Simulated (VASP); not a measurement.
# Ti3N3O in VASP: relaxation of the atoms with PBE

Aim: the relaxation of the atoms of Ti3N3O with PBE.

Everything below comes from runs of VASP 6.6.1. Logs are shortened: lines on timing, memory, paths and dates and some standing lists are left out, and cuts for length are marked.

## 1. The cell of the first run

The cell holds a slab with vacuum, 7 atoms: a = 3.003 Å, b = 3.003 Å, c = 21.554 Å, α = 90.00°, β = 90.00°, γ = 120.00°.

## 2. Relaxation of the atoms, PBE

File INCAR:

```
  PREC = Accurate
  ENCUT = 520
  EDIFF = 1E-6
  ISMEAR = 0
  SIGMA = 0.1
  LREAL = F
  LASPH = T
  NELM = 80
  ALGO = Normal
  ISIF = 2
  LWAVE = F
  LCHARG = F
  LDIPOL = T
  IDIPOL = 3
  DIPOL = 0.5 0.5 0.358
  GGA = PE
  IBRION = 2
  NSW = 50
  EDIFFG = -0.025
```

File KPOINTS:

```
regular mesh
0
Gamma
  9 9 1
```

File POSCAR:

```
Ti3N3O
1.0
    3.0028555065      0.0000000000      0.0000000000
   -1.5014277533      2.6005491526      0.0000000000
    0.0000000000      0.0000000000     21.5541471922
N Ti O
3 3 1
Selective dynamics
Direct
    0.3333333333      0.6666666667      0.1855791354  F F F
    0.0000000000      0.0000000000      0.2993308525  F F F
    0.6666666667      0.3333333333      0.4147299352  F F F
    0.6666666667      0.3333333333      0.2424549940  F F F
    0.3333333333      0.6666666667      0.3575097830  F F F
    0.0000000000      0.0000000000      0.4664599858  T T T
    0.8333333333      0.6666666667      0.5406916399  F F T
```

Potentials or basis: VASP PAW PBE potentials, release 64 (N, Ti_sv, O).

Started as:

```console
$ cat potpaw_PBE.64/N/POTCAR potpaw_PBE.64/Ti_sv/POTCAR potpaw_PBE.64/O/POTCAR > POTCAR
$ mpirun -np 1 vasp_std > vasp.out
```

OUTCAR:

```text
PREC = Accurate
   ENCUT = 520
   EDIFF = 1E-6
   ISMEAR = 0
   LREAL = F
   LASPH = T
   NELM = 80
   ISIF = 2
   GGA = PE
   IBRION = 2
   NSW = 50
   EDIFFG = -0.025

 ion  position               nearest neighbor table
   1  0.333  0.667  0.186-   4 2.12   4 2.12   4 2.12
   2  0.000  0.000  0.299-   4 2.12   4 2.12   4 2.12   5 2.14   5 2.14   5 2.14
   3  0.667  0.333  0.415-   6 2.06   6 2.06   6 2.06   5 2.13   5 2.13   5 2.13
   4  0.667  0.333  0.242-   2 2.12   2 2.12   2 2.12   1 2.12   1 2.12   1 2.12
   5  0.333  0.667  0.358-   3 2.13   3 2.13   3 2.13   2 2.14   2 2.14   2 2.14   6 2.92   6 2.92
                             6 2.92
   6  0.000  0.000  0.466-   7 1.82   3 2.06   3 2.06   3 2.06   5 2.92   5 2.92   5 2.92
   7  0.833  0.667  0.541-   6 1.82

  LATTYP: Found a hexagonal cell.
 ALAT       =     3.0028555065
 C/A-ratio  =     7.1778835663

  Lattice vectors:

 A1 = (   3.0028555065,   0.0000000000,   0.0000000000)
 A2 = (  -1.5014277533,   2.6005491526,   0.0000000000)
 A3 = (   0.0000000000,   0.0000000000,  21.5541471922)

Analysis of symmetry for initial positions (statically):
=====================================================================
 Subroutine PRICEL returns:
 Original cell was already a primitive cell.

 Routine SETGRP: Setting up the symmetry group for a
 hexagonal supercell.

 Subroutine GETGRP returns: Found  2 space group operations
 (whereof  2 operations were pure point group operations)
 out of a pool of 24 trial point group operations.

The static configuration has the point symmetry C_1h.

Analysis of symmetry for dynamics (positions and initial velocities):
=====================================================================
 Subroutine PRICEL returns:
 Original cell was already a primitive cell.

 Routine SETGRP: Setting up the symmetry group for a
 hexagonal supercell.

 Subroutine GETGRP returns: Found  2 space group operations
 (whereof  2 operations were pure point group operations)
 out of a pool of 24 trial point group operations.

The dynamic configuration has the point symmetry C_1h.

Analysis of constrained symmetry for selective dynamics:
=====================================================================
 Subroutine PRICEL returns:
 Original cell was already a primitive cell.

 Routine SETGRP: Setting up the symmetry group for a
 hexagonal supercell.

 Subroutine GETGRP returns: Found  2 space group operations
 (whereof  2 operations were pure point group operations)
 out of a pool of 24 trial point group operations.

The constrained configuration has the point symmetry C_1h.

 Subroutine INISYM returns: Found  2 space group operations
 (whereof  2 operations are pure point group operations),
 and found     1 'primitive' translations

----------------------------------------------------------------------------------------

                                     Primitive cell

  volume of cell :     168.3179

  direct lattice vectors                    reciprocal lattice vectors
     3.002855506  0.000000000  0.000000000     0.333016357  0.192267083  0.000000000
    -1.501427753  2.600549153  0.000000000     0.000000000  0.384534166  0.000000000
     0.000000000  0.000000000 21.554147192     0.000000000  0.000000000  0.046394784

  length of vectors
     3.002855506  3.002855507 21.554147192     0.384534166  0.384534166  0.046394784

  position of ions in fractional coordinates (direct lattice)
     0.333333333  0.666666667  0.185579135
     0.000000000  0.000000000  0.299330852
     0.666666667  0.333333333  0.414729935
     0.666666667  0.333333333  0.242454994
     0.333333333  0.666666667  0.357509783
     0.000000000  0.000000000  0.466459986
     0.833333333  0.666666667  0.540691640

  ion indices of the primitive-cell ions
   primitive index   ion index
                 1           1
                 2           2
                 3           3
                 4           4
                 5           5
                 6           6
                 7           7

[... 29 lines left out ...]
  0.111111  0.000000  0.000000      4.000000
  0.000000  0.111111  0.000000      2.000000
  0.222222 -0.000000  0.000000      4.000000
  0.000000  0.222222  0.000000      2.000000
  0.333333  0.000000  0.000000      4.000000
[... 16 lines left out ...]
 -0.222222 -0.444444  0.000000      4.000000
  0.444444  0.333333  0.000000      4.000000
   k-points           NKPTS =     25   k-points in BZ     NKDIM =     25   number of bands    NBANDS=     34
   number of dos      NEDOS =    301   number of ions     NIONS =      7
   total plane-waves  NPLWV =  92160
   dimension x,y,z NGX =    24 NGY =   24 NGZ =  160
   dimension x,y,z NGXF=    48 NGYF=   48 NGZF=  320
   ions per type =               3   3   1
   NGX,Y,Z   is equivalent  to a cutoff of  13.29, 13.29, 12.34 a.u.
   NGXF,Y,Z  is equivalent  to a cutoff of  26.57, 26.57, 24.68 a.u.
 SYSTEM =  unknown system
   PREC   = accura    normal or accurate (medium, high low for compatibility)
   ISTART =      0    job   : 0-new  1-cont  2-samecut
   ICHARG =      2    charge: 1-file 2-atom 10-const
   ISPIN  =      1    spin polarized calculation?
   LNONCOLLINEAR =      F non collinear calculations
   LSORBIT =      F    spin-orbit coupling
   LASPH  =      T    aspherical Exc in radial PAW
   ENCUT  =  520.0 eV  38.22 Ry    6.18 a.u.   5.58  5.58 40.08*2*pi/ulx,y,z
   NELM   =     80;   NELMIN=  2; NELMDL= -5     # of ELM steps
   EDIFF  = 0.1E-05   stopping-criterion for ELM
   LREAL  =      F    real-space projection
   EDIFFG = -.3E-01   stopping-criterion for IOM
   NSW    =     50    number of steps for IOM
   IBRION =      2    ionic relax: 0-MD 1-quasi-New 2-CG
   NFREE  =      1    steps in history (QN), initial steepest desc. (CG)
   ISIF   =      2    stress and relaxation
   ISYM   =      2    0-nonsym 1-usesym 2-fastsym
   POTIM  = 0.5000    time-step for ionic-motion
   TEBEG  =    0.0;   TEEND  =   0.0 temperature during run
   PSTRESS=    0.0 pullay stress
   NELECT =      57.0000    total number of electrons
   NUPDOWN=      -1.0000    fix difference up-down
   EMIN   =  10.00;   EMAX   =-10.00  energy-range for DOS
   EFERMI =   0.00;   METHOD = LEGACY
   ISMEAR =     0;   SIGMA  =   0.10  broadening in eV -4-tet -1-fermi 0-gaus
   EFERMI_NEDOS =   21; number of points for ismear=-14 and -15
   IALGO  =     38    algorithm
   IMIX   =      4    mixing-type and parameters
     AMIX     =   0.40;   BMIX     =  1.00
     AMIX_MAG =   1.60;   BMIX_MAG =  1.00
  volume/ion in A,a.u.               =      24.05       162.27
  Fermi-wavevector in a.u.,A,eV,Ry     =   1.141098  2.156363 17.716214  1.302105
  Thomas-Fermi vector in A             =   2.277799
   LORBIT       =      0    0 simple, 1 ext, 2 COOP (PROOUT), +10 PAW based schemes
   GGA     = PE    functional components
   LHFCALC =     F    Hartree Fock is set to
   AEXX    =    0.0000 exact exchange contribution
   IVDW    =     0    specifies the selected vdW correction
   LEPSILON=     F    determine dielectric tensor
   LRPA    =     F    only Hartree local field effects (RPA)
 conjugate gradient relaxation of ions
 non-spin polarized calculation
 Gauss-broadening in eV      SIGMA  =   0.10
  energy-cutoff  :      520.00
  volume of cell :      168.32
 maximum number of plane-waves:      4581
   NGX = 11   NGY = 11   NGZ = 81

--------------------------------------- Ionic step        1  -------------------------------------------

 number of electron      57.0000015 magnetization

 Free energy of the ion-electron system (eV)
  ---------------------------------------------------
  ext. energy  EPLUGINS =         0.00000000
  ---------------------------------------------------
  free energy    TOTEN  =       -61.96600872 eV

  energy without entropy =      -61.94754455  energy(sigma->0) =      -61.95677663

------------------------ aborting loop because EDIFF is reached ----------------------------------------

  FORCE on cell =-STRESS in cart. coord.  units (eV):
  Direction    XX          YY          ZZ          XY          YZ          ZX
  --------------------------------------------------------------------------------------
  -------------------------------------------------------------------------------------
  Total        1.3962171     -1.0123920     -7.9481466      0.0000000      0.4930187     -0.0000000
  in kB       13.2902516     -9.6367138    -75.6564757      0.0000000      4.6929254     -0.0000000
  external PRESSURE =     -24.0009793 kB  Pullay stress =       0.0000000 kB
[... 104 lines left out ...]
  FREE ENERGIE OF THE ION-ELECTRON SYSTEM (eV)
  ---------------------------------------------------
  free  energy   TOTEN  =       -62.4214434628 eV

  energy  without entropy=      -62.4050613264  energy(sigma->0) =      -62.41325239

 vacuum level on the upper side and lower side of the slab       (xc-potential included)        -0.339        -0.066

 dipolmoment           0.000000      0.000000      0.085623 electrons x Angstroem

[... ionic steps 4 to 30 ...]

--------------------------------------- Ionic step       31  -------------------------------------------

 number of electron      57.0000013 magnetization

------------------------ aborting loop because EDIFF is reached ----------------------------------------
[... 77 lines left out ...]
--------------------------------------- Ionic step       33  -------------------------------------------

 number of electron      57.0000013 magnetization

 dipolmoment           0.000000      0.000000     -0.122318 electrons x Angstroem

 Free energy of the ion-electron system (eV)
  ---------------------------------------------------
  ext. energy  EPLUGINS =         0.00000000
  ---------------------------------------------------
  free energy    TOTEN  =       -63.65049319 eV

  energy without entropy =      -63.62730489  energy(sigma->0) =      -63.63889904

 E-fermi :  -0.2506     XC(G=0):  -5.7452

 val. band max:       -0.2606860232   @ k =   0.0000   0.0000   0.0000
 cond. band min:      -0.2486943703   @ k =  -0.4444   0.2222   0.0000
 fundamental gap:      0.0119916528
 Fermi energy:        -0.2505528757

 k-point     1 :       0.0000    0.0000    0.0000
  band No.  band energies     occupation
      1     -58.4208      2.00000
      2     -57.9314      2.00000
      3     -56.8389      2.00000
      4     -34.7728      2.00000
      5     -34.5930      2.00000
      6     -34.3711      2.00000
[... 877 lines left out ...]
     33       1.5864      0.00000
     34       1.9246      0.00000

 [... further k-points ...]

------------------------ aborting loop because EDIFF is reached ----------------------------------------

 vacuum level on the upper side and lower side of the slab       (xc-potential included)        -1.515         1.232

  FORCE on cell =-STRESS in cart. coord.  units (eV):
  Direction    XX          YY          ZZ          XY          YZ          ZX
  --------------------------------------------------------------------------------------
  -------------------------------------------------------------------------------------
  Total       -3.6380129      1.5363666     -4.4054048     -0.0000000      0.2236004     -0.0000000
  in kB      -34.6293605     14.6243005    -41.9339776     -0.0000000      2.1283981     -0.0000000
  external PRESSURE =     -20.6463459 kB  Pullay stress =       0.0000000 kB
[... 22 lines left out ...]
  FREE ENERGIE OF THE ION-ELECTRON SYSTEM (eV)
  ---------------------------------------------------
  free  energy   TOTEN  =       -63.6504931917 eV

  energy  without entropy=      -63.6273048877  energy(sigma->0) =      -63.63889904

 reached required accuracy - stopping structural energy minimisation

 vacuum level on the upper side and lower side of the slab         4.916         7.733
```

Wall time 57 min (1 thread of Intel Xeon Platinum 8488C (Sapphire Rapids), shared host); peak memory 0.37 GiB.

What came out:

```
Free energy               : -63.6505 eV
Energy gained by relaxing : 240.6 meV/atom
Ionic steps               : 33
Band gap on the k mesh    : zero (an odd number of electrons rules out a gap without spin polarisation)
```

Step by step:
| step | energy change (eV) | largest force on free atoms (eV/Å) | pressure (GPa) |
| --- | --- | --- | --- |
| 1 | 0.0000 | 5.1666 | -2.40 |
| 2 | 1.3392 | 19.4367 | 6.43 |
| 3 | -0.4554 | 1.1462 | -0.82 |
| 4 | -0.4558 | 1.0623 | -0.92 |
| 5 | -0.5015 | 0.9560 | -1.25 |
| 6 | -0.6353 | 1.1995 | -2.17 |
| 7 | -0.9973 | 2.6842 | -3.81 |
| 8 | -1.2929 | 2.4447 | -4.41 |
| 9 | -1.3144 | 2.8989 | -4.63 |
| 10 | -1.3278 | 2.7782 | -4.57 |
| 11 | -1.3572 | 2.3822 | -4.39 |
| 12 | -1.3665 | 1.4557 | -3.86 |
| 13 | -1.3710 | 1.8241 | -4.09 |
| 14 | -1.3850 | 1.8183 | -4.09 |
| 15 | -1.4271 | 1.7945 | -4.07 |
| 16 | -1.5076 | 1.6900 | -4.02 |
| 17 | -1.6132 | 1.2027 | -3.68 |
| 18 | -1.6185 | 0.7929 | -3.36 |
| 19 | -1.6211 | 0.9666 | -3.50 |
| 20 | -1.6343 | 0.8027 | -3.34 |
| 21 | -1.6581 | 0.4767 | -2.89 |
| 22 | -1.6604 | 0.6539 | -2.67 |
| 23 | -1.6699 | 0.4247 | -2.59 |
| 24 | -1.6752 | 0.3497 | -2.43 |
| 25 | -1.6800 | 0.2626 | -2.26 |
| 26 | -1.6832 | 0.1460 | -1.94 |
| 27 | -1.6841 | 0.0875 | -1.99 |
| 28 | -1.6841 | 0.0899 | -1.99 |
| 29 | -1.6844 | 0.0384 | -2.00 |
| 30 | -1.6844 | 0.0449 | -2.01 |
| 31 | -1.6844 | 0.0261 | -2.05 |
| 32 | -1.6845 | 0.0286 | -2.06 |
| 33 | -1.6845 | 0.0136 | -2.06 |

Final structure:
```
N Ti O
1.0
     3.00286    0.00000    0.00000
    -1.50143    2.60055    0.00000
     0.00000    0.00000   21.55415
N Ti O
3 3 1
Direct
  0.33333 0.66667 0.18558
  0.00000 0.00000 0.29933
  0.66667 0.33333 0.41473
  0.66667 0.33333 0.24246
  0.33333 0.66667 0.35751
  0.14213 0.28427 0.48157
  0.83333 0.66667 0.52469
```

Levels at points of the mesh, in eV from the Fermi level:
| k point | band 26 | band 27 | band 28 | band 29 | band 30 | band 31 |
| --- | --- | --- | --- | --- | --- | --- |
| (0.00, 0.00, 0.00) | -0.94 | -0.26 | -0.01 | 0.19 | 0.43 | 0.59 |

Caveat: an odd number of electrons without spin polarisation forces a metal; a magnetic or distorted state may lie lower.
